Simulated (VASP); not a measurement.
# C (P6_3/mmc) in VASP: notebook

C is run at these levels: PBE, LDA, PBEsol; tasks: single point, relaxation of cell and atoms.

Everything below comes from runs of VASP 6.6.1. Logs are shortened: lines on timing, memory, paths and dates and some standing lists are left out, and cuts for length are marked.

### Step 1. The cell of the first run

It takes space group P6_3/mmc (No. 194, hexagonal). Conventional cell: a = 2.130 Å, b = 2.130 Å, c = 3.541 Å, α = 90.00°, β = 90.00°, γ = 120.00°. Within 2.8 Å of C (site symmetry -6m2) lie 12 C at 2.13 to 2.16 Å.

### Step 2. Single point, PBE

INCAR reads:

```
SYSTEM = C
PREC = Accurate ; ENCUT = 600
EDIFF = 1E-6 ; ISMEAR = -1
SIGMA = 0.03 ; LREAL = .FALSE.
LASPH = .TRUE. ; NELM = 120
ALGO = Normal ; ISIF = 2
LWAVE = .FALSE. ; LCHARG = .FALSE.
GGA = PE ; NBANDS = 11
GGA_COMPAT = .FALSE.
```

KPOINTS reads:

```
regular mesh
0
G
  17 17 9
  0 0 0
```

POSCAR reads:

```
C
1.0
    2.1302003983      0.0000000000      0.0000000000
   -1.0651001991      1.8448076601      0.0000000000
    0.0000000000      0.0000000000      3.5414822596
C
2
Direct
    0.3333333333      0.6666666667      0.2500000000
    0.6666666667      0.3333333333      0.7500000000
```

Potentials or basis: VASP PAW PBE potentials, release 64 (C).

On the command line:

```bash
$ cat potpaw_PBE.64/C/POTCAR > POTCAR
$ mpirun -np 1 vasp_std > vasp.out
```

OUTCAR:

```text
SYSTEM = C
   PREC = Accurate
   ENCUT = 600
   EDIFF = 1E-6
   ISMEAR = -1
   LREAL = .FALSE.
   LASPH = .TRUE.
   NELM = 120
   ISIF = 2
   GGA = PE

 ion  position               nearest neighbor table
   1  0.333  0.667  0.250-
   2  0.667  0.333  0.750-

  LATTYP: Found a hexagonal cell.
 ALAT       =     2.1302003983
 C/A-ratio  =     1.6625113123

  Lattice vectors:

 A1 = (   2.1302003983,   0.0000000000,   0.0000000000)
 A2 = (  -1.0651001991,   1.8448076601,   0.0000000000)
 A3 = (   0.0000000000,   0.0000000000,   3.5414822596)

Analysis of symmetry for initial positions (statically):
=====================================================================
 Subroutine PRICEL returns:
 Original cell was already a primitive cell.

 Routine SETGRP: Setting up the symmetry group for a
 hexagonal supercell.

 Subroutine GETGRP returns: Found 24 space group operations
 (whereof 12 operations were pure point group operations)
 out of a pool of 24 trial point group operations.

The static configuration has the point symmetry D_3d.
 The point group associated with its full space group is D_6h.

Analysis of symmetry for dynamics (positions and initial velocities):
=====================================================================
 Subroutine PRICEL returns:
 Original cell was already a primitive cell.

 Routine SETGRP: Setting up the symmetry group for a
 hexagonal supercell.

 Subroutine GETGRP returns: Found 24 space group operations
 (whereof 12 operations were pure point group operations)
 out of a pool of 24 trial point group operations.

The dynamic configuration has the point symmetry D_3d.
 The point group associated with its full space group is D_6h.

 Subroutine INISYM returns: Found 24 space group operations
 (whereof 12 operations are pure point group operations),
 and found     1 'primitive' translations

----------------------------------------------------------------------------------------

                                     Primitive cell

  volume of cell :      13.9174

  direct lattice vectors                    reciprocal lattice vectors
     2.130200398  0.000000000  0.000000000     0.469439401  0.271030965  0.000000000
    -1.065100199  1.844807660  0.000000000     0.000000000  0.542061930  0.000000000
     0.000000000  0.000000000  3.541482260     0.000000000  0.000000000  0.282367643

  length of vectors
     2.130200398  2.130200398  3.541482260     0.542061930  0.542061930  0.282367643

[... 86 lines left out ...]
   ISIF   =      2    stress and relaxation
   ISYM   =      2    0-nonsym 1-usesym 2-fastsym
   POTIM  = 0.5000    time-step for ionic-motion
   TEBEG  =    0.0;   TEEND  =   0.0 temperature during run
   PSTRESS=    0.0 pullay stress
   NELECT =       8.0000    total number of electrons
   NUPDOWN=      -1.0000    fix difference up-down
   EMIN   =  10.00;   EMAX   =-10.00  energy-range for DOS
   EFERMI =   0.00;   METHOD = LEGACY
   ISMEAR =    -1;   SIGMA  =   0.03  broadening in eV -4-tet -1-fermi 0-gaus
   EFERMI_NEDOS =   21; number of points for ismear=-14 and -15
   IALGO  =     38    algorithm
   IMIX   =      4    mixing-type and parameters
     AMIX     =   0.40;   BMIX     =  1.00
     AMIX_MAG =   1.60;   BMIX_MAG =  1.00
  volume/ion in A,a.u.               =       6.96        46.96
  Fermi-wavevector in a.u.,A,eV,Ry     =   1.361192  2.572279 25.209456  1.852843
  Thomas-Fermi vector in A             =   2.487789
   LORBIT       =      0    0 simple, 1 ext, 2 COOP (PROOUT), +10 PAW based schemes
   GGA     = PE    functional components
   LHFCALC =     F    Hartree Fock is set to
   AEXX    =    0.0000 exact exchange contribution
   IVDW    =     0    specifies the selected vdW correction
   LEPSILON=     F    determine dielectric tensor
   LRPA    =     F    only Hartree local field effects (RPA)
 non-spin polarized calculation
  energy-cutoff  :      600.00
  volume of cell :       13.92
 maximum number of plane-waves:       482
 NGX is ok and might be reduce to    18

 number of electron       8.0000000 magnetization

 Free energy of the ion-electron system (eV)
  ---------------------------------------------------
  ext. energy  EPLUGINS =         0.00000000
  ---------------------------------------------------
  free energy    TOTEN  =        -9.48238729 eV

  energy without entropy =       -9.48081865  energy(sigma->0) =       -9.48160297

 E-fermi :   8.1630     XC(G=0): -12.9296

 val. band max:        8.1535258518   @ k =   0.2941   0.2941   0.1111
 cond. band min:       8.1839987964   @ k =   0.3529   0.1765   0.4444
 fundamental gap:      0.0304729446
 Fermi energy:         8.1630179649

 k-point     1 :       0.0000    0.0000    0.0000
  band No.  band energies     occupation
      1     -11.1407      2.00000
      2      -1.6842      2.00000
      3      -0.9337      2.00000
      4      15.0059      0.00000
      5      15.0059      0.00000
      6      16.3713      0.00000
      7      16.6927      0.00000
      8      16.6927      0.00000
      9      33.6284      0.00000
     10      37.0880      0.00000
     11      37.7791      0.00000
[... 309 lines left out ...]
 k-point    24 :       0.1765    0.1765    0.0000
  band No.  band energies     occupation
      1      -7.7047      2.00000
      2       1.1985      2.00000
      3       2.4893      2.00000
      4       7.4122      2.00000
      5       8.7501      0.00000
      6      13.1486      0.00000
      7      13.8122      0.00000
      8      14.2864      0.00000
      9      28.2299      0.00000
     10      30.4843      0.00000
     11      32.9703      0.00000

 [... further k-points ...]

------------------------ aborting loop because EDIFF is reached ----------------------------------------

  FORCE on cell =-STRESS in cart. coord.  units (eV):
  Direction    XX          YY          ZZ          XY          YZ          ZX
  --------------------------------------------------------------------------------------
  -------------------------------------------------------------------------------------
  Total       -0.0117891     -0.0117891     -0.0082984     -0.0000000      0.0000000      0.0000000
  in kB       -1.3571759     -1.3571759     -0.9553133     -0.0000000      0.0000000      0.0000000
  external PRESSURE =      -1.2232217 kB  Pullay stress =       0.0000000 kB

 VOLUME and BASIS-vectors are now :
 -----------------------------------------------------------------------------
  energy-cutoff  :      600.00
  volume of cell :       13.92
      direct lattice vectors                 reciprocal lattice vectors
     2.130200398  0.000000000  0.000000000     0.469439401  0.271030965  0.000000000
    -1.065100199  1.844807660  0.000000000     0.000000000  0.542061930  0.000000000
     0.000000000  0.000000000  3.541482260     0.000000000  0.000000000  0.282367643

 POSITION                                       TOTAL-FORCE (eV/Angst)
 -----------------------------------------------------------------------------------
     -0.00000      1.22987      0.88537        -0.000000      0.000000      0.000000
      1.06510      0.61494      2.65611         0.000000      0.000000      0.000000
 -----------------------------------------------------------------------------------
    total drift:                               -0.000000      0.000000     -0.000000

  FREE ENERGIE OF THE ION-ELECTRON SYSTEM (eV)
  ---------------------------------------------------
  free  energy   TOTEN  =        -9.4823872877 eV

  energy  without entropy=       -9.4808186457  energy(sigma->0) =       -9.48160297
```

stdout:

```text
POSCAR found type information on POSCAR C
 POSCAR found :  1 types and       2 ions
 scaLAPACK will be used
 LDA part: xc-table for (Slater+PW92), standard interpolation
 POSCAR, INCAR and KPOINTS ok, starting setup
 FFT: planning ... GRIDC
 FFT: planning ... GRID_SOFT
 FFT: planning ... GRID
 WAVECAR not read
 entering main loop
```

Run time: 27 s. Hardware: 1 thread of Intel Xeon (Emerald Rapids), shared host; peak memory 0.13 GiB.

What came out:

```
Free energy            : -9.4824 eV
Pressure               : -0.1 GPa
Band gap on the k mesh : zero (bands 4 and 5 overlap by 10.76 eV)
```

Levels at points of the mesh, in eV from the Fermi level:
| k point | band 1 | band 2 | band 3 | band 4 | band 5 | band 6 | band 7 | band 8 | band 9 |
| --- | --- | --- | --- | --- | --- | --- | --- | --- | --- |
| (0.00, 0.00, 0.00) | -19.30 | -9.85 | -9.10 | 6.84 | 6.84 | 8.21 | 8.53 | 8.53 | 25.47 |

### Step 3. Single point, LDA (7.24 Å³/atom)

This run uses another cell than the first one, of 7.24 Å³/atom.

INCAR reads:

```
PREC = Accurate
ENCUT = 600
EDIFF = 1E-6
ISMEAR = -1
SIGMA = 0.03
LREAL = False
LASPH = True
NELM = 120
ALGO = Normal
ISIF = 2
LWAVE = False
LCHARG = False
GGA = CA
NBANDS = 11
GGA_COMPAT = False
```

KPOINTS reads:

```
regular mesh
0
Gamma
  17 17 9
```

POSCAR reads:

```
C
1.0
    2.1582325655      0.0000000000      0.0000000000
   -1.0791162828      1.8690842290      0.0000000000
    0.0000000000      0.0000000000      3.5880860547
C
2
Direct
    0.3333333333      0.6666666667      0.2500000000
    0.6666666667      0.3333333333      0.7500000000
```

Potentials or basis: VASP PAW LDA potentials, release 64 (C).

On the command line:

```bash
$ cat potpaw_LDA.64/C/POTCAR > POTCAR
$ mpirun -np 1 vasp_std > vasp.out
```

OUTCAR:

```text
PREC = Accurate
   ENCUT = 600
   EDIFF = 1E-6
   ISMEAR = -1
   LREAL = False
   LASPH = True
   NELM = 120
   ISIF = 2
   GGA = CA

 ion  position               nearest neighbor table
   1  0.333  0.667  0.250-
   2  0.667  0.333  0.750-

  LATTYP: Found a hexagonal cell.
 ALAT       =     2.1582325655
 C/A-ratio  =     1.6625113123

  Lattice vectors:

 A1 = (   2.1582325655,   0.0000000000,   0.0000000000)
 A2 = (  -1.0791162828,   1.8690842290,   0.0000000000)
 A3 = (   0.0000000000,   0.0000000000,   3.5880860547)

Analysis of symmetry for initial positions (statically):
=====================================================================
 Subroutine PRICEL returns:
 Original cell was already a primitive cell.

 Routine SETGRP: Setting up the symmetry group for a
 hexagonal supercell.

 Subroutine GETGRP returns: Found 24 space group operations
 (whereof 12 operations were pure point group operations)
 out of a pool of 24 trial point group operations.

The static configuration has the point symmetry D_3d.
 The point group associated with its full space group is D_6h.

Analysis of symmetry for dynamics (positions and initial velocities):
=====================================================================
 Subroutine PRICEL returns:
 Original cell was already a primitive cell.

 Routine SETGRP: Setting up the symmetry group for a
 hexagonal supercell.

 Subroutine GETGRP returns: Found 24 space group operations
 (whereof 12 operations were pure point group operations)
 out of a pool of 24 trial point group operations.

The dynamic configuration has the point symmetry D_3d.
 The point group associated with its full space group is D_6h.

 Subroutine INISYM returns: Found 24 space group operations
 (whereof 12 operations are pure point group operations),
 and found     1 'primitive' translations

----------------------------------------------------------------------------------------
[... 118 lines left out ...]
   GGA     = CA    functional components
   LHFCALC =     F    Hartree Fock is set to
   AEXX    =    0.0000 exact exchange contribution
   IVDW    =     0    specifies the selected vdW correction
   LEPSILON=     F    determine dielectric tensor
   LRPA    =     F    only Hartree local field effects (RPA)
 non-spin polarized calculation
  energy-cutoff  :      600.00
  volume of cell :       14.47
 maximum number of plane-waves:       503
 NGX is ok and might be reduce to    18

 number of electron       8.0000000 magnetization

 Free energy of the ion-electron system (eV)
  ---------------------------------------------------
  ext. energy  EPLUGINS =         0.00000000
  ---------------------------------------------------
  free energy    TOTEN  =       -11.17777424 eV

  energy without entropy =      -11.17606493  energy(sigma->0) =      -11.17691959

 E-fermi :   7.6326     XC(G=0): -12.8591

 val. band max:        7.6292495017   @ k =   0.2353   0.2353   0.4444
 cond. band min:       7.6596554089   @ k =   0.3529   0.1765   0.4444
 fundamental gap:      0.0304059073
 Fermi energy:         7.6325882537

 k-point     1 :       0.0000    0.0000    0.0000
  band No.  band energies     occupation
      1     -11.0272      2.00000
      2      -1.8909      2.00000
      3      -1.1000      2.00000
      4      14.1314      0.00000
      5      14.1314      0.00000
      6      15.4238      0.00000
      7      15.7260      0.00000
      8      15.7260      0.00000
      9      32.5049      0.00000
     10      36.0829      0.00000
     11      36.7395      0.00000
[... 309 lines left out ...]
 k-point    24 :       0.1765    0.1765    0.0000
  band No.  band energies     occupation
      1      -7.6932      2.00000
      2       0.8941      2.00000
      3       2.2088      2.00000
      4       6.9004      2.00000
      5       8.2055      0.00000
      6      12.3618      0.00000
      7      13.0135      0.00000
      8      13.4698      0.00000
      9      27.3170      0.00000
     10      29.4548      0.00000
     11      31.8979      0.00000

 [... further k-points ...]

------------------------ aborting loop because EDIFF is reached ----------------------------------------

  FORCE on cell =-STRESS in cart. coord.  units (eV):
  Direction    XX          YY          ZZ          XY          YZ          ZX
  --------------------------------------------------------------------------------------
  -------------------------------------------------------------------------------------
  Total       -1.4692868     -1.4692868     -1.4655208      0.0000000     -0.0000000      0.0000000
  in kB     -162.6399392   -162.6399392   -162.2230666      0.0000000     -0.0000000      0.0000000
  external PRESSURE =    -162.5009817 kB  Pullay stress =       0.0000000 kB

 VOLUME and BASIS-vectors are now :
 -----------------------------------------------------------------------------
  energy-cutoff  :      600.00
  volume of cell :       14.47
      direct lattice vectors                 reciprocal lattice vectors
     2.158232566  0.000000000  0.000000000     0.463342096  0.267510684  0.000000000
    -1.079116283  1.869084229  0.000000000     0.000000000  0.535021367  0.000000000
     0.000000000  0.000000000  3.588086055     0.000000000  0.000000000  0.278700116

 POSITION                                       TOTAL-FORCE (eV/Angst)
 -----------------------------------------------------------------------------------
     -0.00000      1.24606      0.89702         0.000000     -0.000000      0.000000
      1.07912      0.62303      2.69106        -0.000000      0.000000      0.000000
 -----------------------------------------------------------------------------------
    total drift:                                0.000000     -0.000000      0.000000

  FREE ENERGIE OF THE ION-ELECTRON SYSTEM (eV)
  ---------------------------------------------------
  free  energy   TOTEN  =       -11.1777742443 eV

  energy  without entropy=      -11.1760649322  energy(sigma->0) =      -11.17691959
```

stdout:

```text
POSCAR found type information on POSCAR C
 POSCAR found :  1 types and       2 ions
 scaLAPACK will be used
 LDA part: xc-table for (Slater(with rela. corr.)+CA(PZ))
 , standard interpolation
 POSCAR, INCAR and KPOINTS ok, starting setup
 FFT: planning ... GRIDC
 FFT: planning ... GRID_SOFT
 FFT: planning ... GRID
 WAVECAR not read
 entering main loop
```

Wall time 12 s (1 thread of Intel Xeon 8481C, shared host); peak memory 0.13 GiB.

What came out:

```
Free energy            : -11.1778 eV
Pressure               : -16.3 GPa
Band gap on the k mesh : zero (bands 4 and 5 overlap by 10.27 eV)
```

Caveat: the cell stands under tension.

### Step 4. Relaxation of cell and atoms, PBE

This run uses another cell than the first one, of 11.12 Å³/atom.

INCAR reads:

```
SYSTEM = C
PREC = Accurate ; ENCUT = 600
EDIFF = 1E-7 ; ISMEAR = -1
SIGMA = 0.03 ; LREAL = .False.
LASPH = .True. ; NELM = 120
ALGO = Normal ; ISIF = 3
LWAVE = .False. ; LCHARG = .False.
GGA = PE ; IBRION = 2
NSW = 100 ; EDIFFG = -0.005
GGA_COMPAT = .False. ; NELMIN = 4
```

KPOINTS reads:

```
regular mesh
0
Gamma
  17 17 9
  0 0 0
```

POSCAR reads:

```
C
1.0
    2.5123336524      0.0000000000      0.0000000000
   -1.2561668262      2.1757447658      0.0000000000
    0.0000000000      0.0000000000      4.0699805169
C
2
Direct
    0.3333333333      0.6666666667      0.2500000000
    0.6666666667      0.3333333333      0.7500000000
```

Potentials or basis: VASP PAW PBE potentials, release 64 (C).

On the command line:

```bash
$ cat potpaw_PBE.64/C/POTCAR > POTCAR
$ mpirun -np 1 vasp_std > vasp.out
```

It took 96 s on 1 thread of Intel Xeon (Emerald Rapids), shared host; peak memory 0.15 GiB.

Results (log left out):

* Free energy: -9.4932 eV
* Relaxed volume: 6.96 Å³/atom
* Relaxed cell: a = 2.130 Å, b = 2.130 Å, c = 3.541 Å, α = 90.00°, β = 90.00°, γ = 120.00°
* Space group after relaxing (to 0.1 Å): P6_3/mmc (No. 194)
* Energy gained by relaxing: 568.1 meV/atom
* Ionic steps: 11
* Pressure after relaxing: 0.0 GPa
* Band gap on the k mesh: zero (bands 4 and 5 overlap by 10.76 eV)

The path:
```
step  energy change (eV)  largest force (eV/Å)  pressure (GPa)  volume (Å³)
   1              0.0000                0.0000          -29.99        22.25
   2             -0.9929                0.0000          -17.94        16.19
   3             -1.1309                0.0000           -3.00        14.24
   4             -1.1337                0.0000            0.40        13.92
   5             -1.1333                0.0000           -1.13        14.06
   6             -1.1349                0.0000           -1.24        14.06
   7             -1.1355                0.0000           -1.40        14.05
   8             -1.1361                0.0000            0.38        13.88
   9             -1.1361                0.0000           -0.02        13.92
  10             -1.1361                0.0000            0.01        13.91
  11             -1.1361                0.0000            0.02        13.91
```

Final structure:
```
C
1.0
     2.12998    0.00000    0.00000
    -1.06499    1.84462    0.00000
     0.00000    0.00000    3.54142
C
2
Direct
  0.33333 0.66667 0.25000
  0.66667 0.33333 0.75000
```

Levels at points of the mesh, in eV from the Fermi level:
```
           k point  band 2  band 3  band 4  band 5  band 6  band 7
(0.00, 0.00, 0.00)   -9.85   -9.10    6.85    6.85    8.21    8.53
```

Caveat: the volume moved by over 15 % at a fixed basis, so the end points are rough.

[end of part 1 of 2]

The gap in the log of VASP goes by the Fermi energy; the results here count the filled bands.